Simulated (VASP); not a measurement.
# NdAgO4 (Cmmm) in VASP: single point with PBE

Aim: the single point of NdAgO4 with PBE.

Program: VASP 6.6.1. These are calculated values, not measurements. Logs are shortened: lines on timing, memory, paths and dates and some standing lists are left out, and cuts for length are marked.

## 1. The cell of the first run

The structure is orthorhombic, space group Cmmm (No. 65). Conventional cell: a = 5.258 Å, b = 6.008 Å, c = 5.076 Å, α = 90.00°, β = 90.00°, γ = 90.00°. Within 3.0 Å of Nd (site symmetry mmm) lie 6 O at 2.28 to 2.73 Å. Ag (site symmetry mmm) has 8 O at 2.00 to 2.64 Å within 2.7 Å. Within 1.9 Å of O (site symmetry m2m) lie 1 O at 1.44 Å. O (site symmetry 2/m) has 2 Ag at 2.00 Å and 2 O at 2.63 Å within 2.7 Å.

## 2. Single point, PBE

File POSCAR:

```
NdAgO4
1.0
    2.6287885857     -3.0038575276      0.0000000000
    2.6287885857      3.0038575276      0.0000000000
    0.0000000000      0.0000000000      5.0760287896
Nd Ag O
1 1 4
Direct
    0.0000000000      0.0000000000      0.0000000000
    0.5000000000      0.5000000000      0.5000000000
    0.6198294603      0.3801705397      0.0000000000
    0.3801705397      0.6198294603      0.0000000000
    0.5000000000      0.0000000000      0.5000000000
    0.0000000000      0.5000000000      0.5000000000
```

File INCAR.step1:

```
SYSTEM = NdAgO4
ALGO = Normal
EDIFF = 1E-6
ENCUT = 520
GGA = PE
GGA_COMPAT = .FALSE.
ISIF = 2
ISMEAR = 0
LASPH = .TRUE.
LCHARG = .TRUE.
LMAXMIX = 6
LORBIT = 11
LREAL = .FALSE.
LWAVE = .FALSE.
NBANDS = 32
NEDOS = 2001
NELM = 200
PREC = Accurate
SIGMA = 0.1
```

File KPOINTS.step1:

```
k-points
0
G
  10 10 8
  0 0 0
```

File INCAR.step2:

```
SYSTEM = NdAgO4
ALGO = Normal
EDIFF = 1E-6
ENCUT = 520
GGA = PE
GGA_COMPAT = .FALSE.
ICHARG = 11
ISIF = 2
ISMEAR = -5
LASPH = .TRUE.
LCHARG = .FALSE.
LMAXMIX = 6
LORBIT = 10
LREAL = .FALSE.
LWAVE = .FALSE.
NEDOS = 2001
NELM = 200
PREC = Accurate
SIGMA = 0.1
```

File KPOINTS.step2:

```
k-points
0
G
  15 15 12
  0 0 0
```

Potentials or basis: VASP PAW PBE potentials, release 64 (Nd_3, Ag, O), 4f in core.

Command:

```
$ cat potpaw_PBE.64/Nd_3/POTCAR potpaw_PBE.64/Ag/POTCAR potpaw_PBE.64/O/POTCAR > POTCAR
$ cp INCAR.step1 INCAR
$ cp KPOINTS.step1 KPOINTS
$ mpirun -np 1 vasp_std > vasp.out
$ cp INCAR.step2 INCAR
$ cp KPOINTS.step2 KPOINTS
$ mpirun -np 1 vasp_std > vasp.out
```

OUTCAR:

```text
SYSTEM = NdAgO4
   EDIFF = 1E-6
   ENCUT = 520
   GGA = PE
   ICHARG = 11
   ISIF = 2
   ISMEAR = -5
   LASPH = .TRUE.
   LORBIT = 10
   LREAL = .FALSE.
   NELM = 200
   PREC = Accurate

 ion  position               nearest neighbor table
   1  0.000  0.000  0.000-   3 2.28   4 2.28   3 2.73   4 2.73   3 2.73   4 2.73   2 3.65   2 3.65
                             2 3.65   2 3.65
   2  0.500  0.500  0.500-   5 2.00   6 2.00   5 2.00   6 2.00   3 2.64   4 2.64   3 2.64   4 2.64
                             1 3.65   1 3.65   1 3.65   1 3.65
   3  0.620  0.380  0.000-   4 1.44   1 2.28   2 2.64   2 2.64   1 2.73   1 2.73
   4  0.380  0.620  0.000-   3 1.44   1 2.28   2 2.64   2 2.64   1 2.73   1 2.73
   5  0.500  0.000  0.500-   2 2.00   2 2.00
   6  0.000  0.500  0.500-   2 2.00   2 2.00

  LATTYP: Found a base centered orthorhombic cell.
 ALAT       =     5.2575771714
 B/A-ratio  =     1.1426774842
 C/A-ratio  =     0.9654691932

  Lattice vectors:

 A1 = (   2.6287885857,  -3.0038575276,   0.0000000000)
 A2 = (   2.6287885857,   3.0038575276,   0.0000000000)
 A3 = (   0.0000000000,   0.0000000000,   5.0760287896)

Analysis of symmetry for initial positions (statically):
=====================================================================
 Subroutine PRICEL returns:
 Original cell was already a primitive cell.

 Routine SETGRP: Setting up the symmetry group for a
 base centered orthorhombic supercell.

 Subroutine GETGRP returns: Found  8 space group operations
 (whereof  8 operations were pure point group operations)
 out of a pool of  8 trial point group operations.

The static configuration has the point symmetry D_2h.

Analysis of symmetry for dynamics (positions and initial velocities):
=====================================================================
 Subroutine PRICEL returns:
 Original cell was already a primitive cell.

 Routine SETGRP: Setting up the symmetry group for a
 base centered orthorhombic supercell.

 Subroutine GETGRP returns: Found  8 space group operations
 (whereof  8 operations were pure point group operations)
 out of a pool of  8 trial point group operations.

The dynamic configuration has the point symmetry D_2h.

 Subroutine INISYM returns: Found  8 space group operations
 (whereof  8 operations are pure point group operations),
 and found     1 'primitive' translations

----------------------------------------------------------------------------------------

                                     Primitive cell

  volume of cell :      80.1658

  direct lattice vectors                    reciprocal lattice vectors
     2.628788586 -3.003857528  0.000000000     0.190201678 -0.166452635  0.000000000
     2.628788586  3.003857528  0.000000000     0.190201678  0.166452635  0.000000000
     0.000000000  0.000000000  5.076028790     0.000000000  0.000000000  0.197004399

  length of vectors
     3.991702578  3.991702578  5.076028790     0.252751178  0.252751178  0.197004399

  position of ions in fractional coordinates (direct lattice)
     0.000000000  0.000000000  0.000000000
     0.500000000  0.500000000  0.500000000
     0.619829460  0.380170540  0.000000000
     0.380170540  0.619829460  0.000000000
     0.500000000  0.000000000  0.500000000
     0.000000000  0.500000000  0.500000000

  ion indices of the primitive-cell ions
   primitive index   ion index
                 1           1
                 2           2
                 3           3
                 4           4
                 5           5
                 6           6

----------------------------------------------------------------------------------------

 KPOINTS: k-points

Automatic generation of k-mesh.
 Grid dimensions read from file:
 generate k-points for:   15   15   12

 Generating k-lattice:

  Cartesian coordinates                     Fractional coordinates (reciprocal lattice)
     0.012680112 -0.011096842  0.000000000     0.066666667 -0.000000000  0.000000000
     0.012680112  0.011096842  0.000000000    -0.000000000  0.066666667  0.000000000
     0.000000000  0.000000000  0.016417033     0.000000000  0.000000000  0.083333333

  Length of vectors
     0.016850079  0.016850079  0.016417033

  Shift w.r.t. Gamma in fractional coordinates (k-lattice)
     0.000000000  0.000000000  0.000000000

 TETIRR: Found   4050 inequivalent tetrahedra from    16200

 Subroutine IBZKPT returns following result:
 ===========================================

 Found    448 irreducible k-points:

 Following reciprocal coordinates:
            Coordinates               Weight
  0.000000  0.000000  0.000000      1.000000
  0.066667  0.000000  0.000000      4.000000
  0.133333  0.000000  0.000000      4.000000
  0.200000  0.000000  0.000000      4.000000
  0.266667  0.000000  0.000000      4.000000
  0.333333  0.000000  0.000000      4.000000
[... 16 lines left out ...]
  0.133333  0.133333  0.000000      2.000000
  0.200000  0.133333  0.000000      4.000000
 [... further k-points ...]
   k-points           NKPTS =    448   k-points in BZ     NKDIM =    448   number of bands    NBANDS=     27
   number of dos      NEDOS =   2001   number of ions     NIONS =      6
   total plane-waves  NPLWV =  36000
   dimension x,y,z NGX =    30 NGY =   30 NGZ =   40
   dimension x,y,z NGXF=    60 NGYF=   60 NGZF=   80
   ions per type =               1   1   4
   NGX,Y,Z   is equivalent  to a cutoff of  12.49, 12.49, 13.10 a.u.
   NGXF,Y,Z  is equivalent  to a cutoff of  24.99, 24.99, 26.20 a.u.
 SYSTEM =  NdAgO4
   PREC   = accura    normal or accurate (medium, high low for compatibility)
   ISTART =      0    job   : 0-new  1-cont  2-samecut
   ICHARG =     11    charge: 1-file 2-atom 10-const
   ISPIN  =      1    spin polarized calculation?
   LNONCOLLINEAR =      F non collinear calculations
   LSORBIT =      F    spin-orbit coupling
   LASPH  =      T    aspherical Exc in radial PAW
   ENCUT  =  520.0 eV  38.22 Ry    6.18 a.u.   7.42  7.42  9.44*2*pi/ulx,y,z
   NELM   =    200;   NELMIN=  2; NELMDL=  0     # of ELM steps
   EDIFF  = 0.1E-05   stopping-criterion for ELM
   LREAL  =      F    real-space projection
   EDIFFG = 0.1E-04   stopping-criterion for IOM
   NSW    =      0    number of steps for IOM
   IBRION =     -1    ionic relax: 0-MD 1-quasi-New 2-CG
   NFREE  =      0    steps in history (QN), initial steepest desc. (CG)
   ISIF   =      2    stress and relaxation
   ISYM   =      2    0-nonsym 1-usesym 2-fastsym
   POTIM  = 0.5000    time-step for ionic-motion
   TEBEG  =    0.0;   TEEND  =   0.0 temperature during run
   PSTRESS=    0.0 pullay stress
   NELECT =      46.0000    total number of electrons
   NUPDOWN=      -1.0000    fix difference up-down
   EMIN   =  10.00;   EMAX   =-10.00  energy-range for DOS
   EFERMI =   0.00;   METHOD = LEGACY
   ISMEAR =    -5;   SIGMA  =   0.10  broadening in eV -4-tet -1-fermi 0-gaus
   EFERMI_NEDOS =   21; number of points for ismear=-14 and -15
   IALGO  =     38    algorithm
   IMIX   =      4    mixing-type and parameters
     AMIX     =   0.40;   BMIX     =  1.00
     AMIX_MAG =   1.60;   BMIX_MAG =  1.00
  volume/ion in A,a.u.               =      13.36        90.16
  Fermi-wavevector in a.u.,A,eV,Ry     =   1.360393  2.570770 25.179886  1.850669
  Thomas-Fermi vector in A             =   2.487059
   LORBIT       =     10    0 simple, 1 ext, 2 COOP (PROOUT), +10 PAW based schemes
   GGA     = PE    functional components
   LHFCALC =     F    Hartree Fock is set to
   AEXX    =    0.0000 exact exchange contribution
   IVDW    =     0    specifies the selected vdW correction
   LEPSILON=     F    determine dielectric tensor
   LRPA    =     F    only Hartree local field effects (RPA)
 non-spin polarized calculation
 Fermi weights with tetrahedron method with Bloechl corrections
  energy-cutoff  :      520.00
  volume of cell :       80.17
 maximum number of plane-waves:      2183
 NGX is ok and might be reduce to    30

 number of electron      45.9999999 magnetization

 Free energy of the ion-electron system (eV)
  ---------------------------------------------------
  ext. energy  EPLUGINS =         0.00000000
  ---------------------------------------------------
  free energy    TOTEN  =       -32.25846173 eV

  energy without entropy =      -32.25846173  energy(sigma->0) =      -32.25846173

 E-fermi :   3.8848     XC(G=0): -10.8846

 val. band max:        3.8940763559   @ k =  -0.4667   0.3333   0.0000
 cond. band min:       3.8631008804   @ k =   0.2667   0.0000   0.0833
 fundamental gap:     -0.0309754756
 Fermi energy:         3.8848434973

 k-point     1 :       0.0000    0.0000    0.0000
  band No.  band energies     occupation
      1     -34.3734      2.00000
      2     -18.4530      2.00000
      3     -15.7871      2.00000
      4     -15.3269      2.00000
      5     -15.3021      2.00000
      6     -13.5015      2.00000
[... 19 lines left out ...]
     26       7.3768      0.00000
     27       7.4937      0.00000

 k-point     2 :       0.0667    0.0000    0.0000
  band No.  band energies     occupation
      1     -34.3725      2.00000
      2     -18.4748      2.00000
      3     -15.7639      2.00000
      4     -15.3255      2.00000
      5     -15.2903      2.00000
      6     -13.4848      2.00000
[... 19 lines left out ...]
     26       7.4749      0.00000
     27       7.5040      0.00000

 k-point     3 :       0.1333    0.0000    0.0000
  band No.  band energies     occupation
      1     -34.3699      2.00000
      2     -18.5347      2.00000
      3     -15.7007      2.00000
      4     -15.3215      2.00000
      5     -15.2551      2.00000
      6     -13.4369      2.00000
[... 19 lines left out ...]
     26       7.5286      0.00000
     27       7.7306      0.00000

 k-point     4 :       0.2000    0.0000    0.0000
  band No.  band energies     occupation
      1     -34.3661      2.00000
      2     -18.6187      2.00000
      3     -15.6143      2.00000
      4     -15.3156      2.00000
      5     -15.1976      2.00000
      6     -13.3648      2.00000
[... 19 lines left out ...]
     26       7.5474      0.00000
     27       7.7184      0.00000

 k-point     5 :       0.2667    0.0000    0.0000
  band No.  band energies     occupation
      1     -34.3618      2.00000
      2     -18.7097      2.00000
      3     -15.5248      2.00000
      4     -15.3089      2.00000
      5     -15.1214      2.00000
      6     -13.2788      2.00000
[... 19 lines left out ...]
     26       7.5421      0.00000
     27       7.7152      0.00000

 k-point     6 :       0.3333    0.0000    0.0000
  band No.  band energies     occupation
      1     -34.3576      2.00000
      2     -18.7923      2.00000
      3     -15.4488      2.00000
      4     -15.3024      2.00000
      5     -15.0366      2.00000
      6     -13.1919      2.00000
[... 444 lines left out ...]
      1     -34.3692      2.00000
      2     -18.5590      2.00000
      3     -15.5564      2.00000
      4     -15.3203      2.00000
      5     -15.3094      2.00000
      6     -13.4356      2.00000
[... 19 lines left out ...]
     26       7.4771      0.00000
     27       7.5173      0.00000

 k-point    22 :      -0.0667    0.0667    0.0000
  band No.  band energies     occupation
      1     -34.3717      2.00000
      2     -18.5008      2.00000
      3     -15.6718      2.00000
      4     -15.3241      2.00000
      5     -15.3136      2.00000
      6     -13.4759      2.00000
[... 19 lines left out ...]
     26       7.4027      0.00000
     27       7.4973      0.00000

 k-point    23 :       0.1333    0.1333    0.0000
  band No.  band energies     occupation
      1     -34.3662      2.00000
      2     -18.5641      2.00000
      3     -15.8904      2.00000
      4     -15.3159      2.00000
      5     -15.1275      2.00000
      6     -13.3395      2.00000
[... 19 lines left out ...]
     26       7.6256      0.00000
     27       8.4449      0.00000

 k-point    24 :       0.2000    0.1333    0.0000
  band No.  band energies     occupation
      1     -34.3625      2.00000
      2     -18.6136      2.00000
      3     -15.9123      2.00000
      4     -15.3101      2.00000
      5     -15.0731      2.00000
      6     -13.2509      2.00000
[... 19 lines left out ...]
     26       7.6690      0.00000
     27       8.4811      0.00000

 [... further k-points ...]

------------------------ aborting loop because EDIFF is reached ----------------------------------------

  FORCE on cell =-STRESS in cart. coord.  units (eV):
  Direction    XX          YY          ZZ          XY          YZ          ZX
  --------------------------------------------------------------------------------------
  -------------------------------------------------------------------------------------
  Total       -0.1476105      0.2355025     -0.2734651      0.0000000      0.0000000      0.0000000
  in kB       -2.9501142      4.7067050     -5.4654185      0.0000000      0.0000000      0.0000000
  external PRESSURE =      -1.2362759 kB  Pullay stress =       0.0000000 kB

 VOLUME and BASIS-vectors are now :
 -----------------------------------------------------------------------------
  energy-cutoff  :      520.00
  volume of cell :       80.17
      direct lattice vectors                 reciprocal lattice vectors
     2.628788586 -3.003857528  0.000000000     0.190201678 -0.166452635  0.000000000
     2.628788586  3.003857528  0.000000000     0.190201678  0.166452635  0.000000000
     0.000000000  0.000000000  5.076028790     0.000000000  0.000000000  0.197004399

 POSITION                                       TOTAL-FORCE (eV/Angst)
 -----------------------------------------------------------------------------------
      0.00000      0.00000      0.00000        -0.000000      0.000000      0.000000
      2.62879      0.00000      2.53801         0.000000      0.000000      0.000000
      2.62879     -0.71990      0.00000        -0.000000     -0.208936      0.000000
      2.62879      0.71990      0.00000        -0.000000      0.208936      0.000000
      1.31439     -1.50193      2.53801        -0.000000      0.000000      0.000000
      1.31439      1.50193      2.53801        -0.000000      0.000000      0.000000
 -----------------------------------------------------------------------------------
    total drift:                                0.000000      0.000000     -0.000000

  FREE ENERGIE OF THE ION-ELECTRON SYSTEM (eV)
  ---------------------------------------------------
  free  energy   TOTEN  =       -32.2584617296 eV

  energy  without entropy=      -32.2584617296  energy(sigma->0) =      -32.25846173

 total charge

# of ion       s       p       d       tot
------------------------------------------
    1        2.040   5.852   0.566   8.458
    2        0.392   0.466   9.046   9.903
    3        1.575   3.388   0.000   4.963
    4        1.575   3.388   0.000   4.963
    5        1.571   3.335   0.000   4.905
    6        1.571   3.335   0.000   4.905
--------------------------------------------------
tot          8.724  19.763   9.612  38.099
```

Wall time 15 min (1 thread of AMD EPYC 7R13 (Zen 3), shared host); peak memory 0.89 GiB.

Results:

| Quantity | Value |
| --- | --- |
| Valence electrons inside the program's atomic spheres | Nd 8.46; Ag 9.90; O 4.96, 4.91 (each value once) |

Levels at points of the mesh, in eV from the Fermi level:
| k point | band 19 | band 20 | band 21 | band 22 | band 23 | band 24 | band 25 | band 26 | band 27 |
| --- | --- | --- | --- | --- | --- | --- | --- | --- | --- |
| (0.00, 0.00, 0.00) | -2.42 | -1.68 | -1.38 | -1.20 | -0.61 | -0.21 | 2.82 | 3.49 | 3.61 |
| (0.00, 0.00, 0.50) | -2.42 | -2.00 | -1.51 | -0.74 | -0.68 | -0.30 | 3.60 | 3.93 | 4.92 |

Caveat: spin-orbit coupling is left out, which moves the levels of the heavy elements; the 4f electrons are frozen in the core, so they carry no moment and show no levels; the run has no spin polarisation. Spin polarisation is off, so any magnetic state and its effect on volume and gap are missing.
